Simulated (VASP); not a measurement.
Wanted: the native input for a VASP 6.6.1 run.

| Property | Result |
| --- | --- |
| Task | single point |
| Functional | revPBE |
| Potentials or basis | VASP PAW PBE potentials, release 64 (Ni) |
| Cutoff | 520 eV |
| k mesh | 17 × 17 × 16 |
| Occupations | fermi-dirac, width 0.1 eV |
| Spin | no spin polarisation |
| Dipole correction | no |
| Further INCAR settings | ALGO = Normal; EDIFF = 1e-07; NBANDS = 17 |

The structure of Ni lies in POSCAR:

```
Ni
1.0
   -2.9660166606      2.9663436363      1.2256011131
    2.9663436363     -2.9660166606      1.2256011131
    1.5451105245      1.5451105245     -1.2250022564
Ni
2
Direct
    0.0000209121      0.9999790879      0.0000000000
    0.7499790879      0.2500209121      0.5000000000
```

One way to write it, as run:

INCAR

```
SYSTEM = Ni
  PREC = Accurate
  ENCUT = 520
  EDIFF = 1E-7
  ISMEAR = -1
  SIGMA = 0.1
  LREAL = .FALSE.
  LASPH = .TRUE.
  NELM = 100
  ALGO = Normal
  ISIF = 2
  LWAVE = .FALSE.
  LCHARG = .FALSE.
  GGA = RE
  NBANDS = 17
```

KPOINTS

```
regular mesh
0
G
  17 17 16
  0 0 0
```

Potentials or basis: VASP PAW PBE potentials, release 64 (Ni).

Command:

```sh
$ cat potpaw_PBE.64/Ni/POTCAR > POTCAR
$ mpirun -np 1 vasp_std > vasp.out
```

Results of the run:

```yaml
Pressure: 0.2 GPa
Band_gap_on_the_k_mesh: zero (band 10 reaches 9.08 eV, above the bottom of band 11 at 8.37 eV)
```

Caveat: the PAW data sets were made with another functional, which shifts forces and pressure a little; the run has no spin polarisation.

Wall time 22 min on 1 thread of Oxide Virtual Turin-like Processor, on a shared host, peak memory 0.46 GiB.
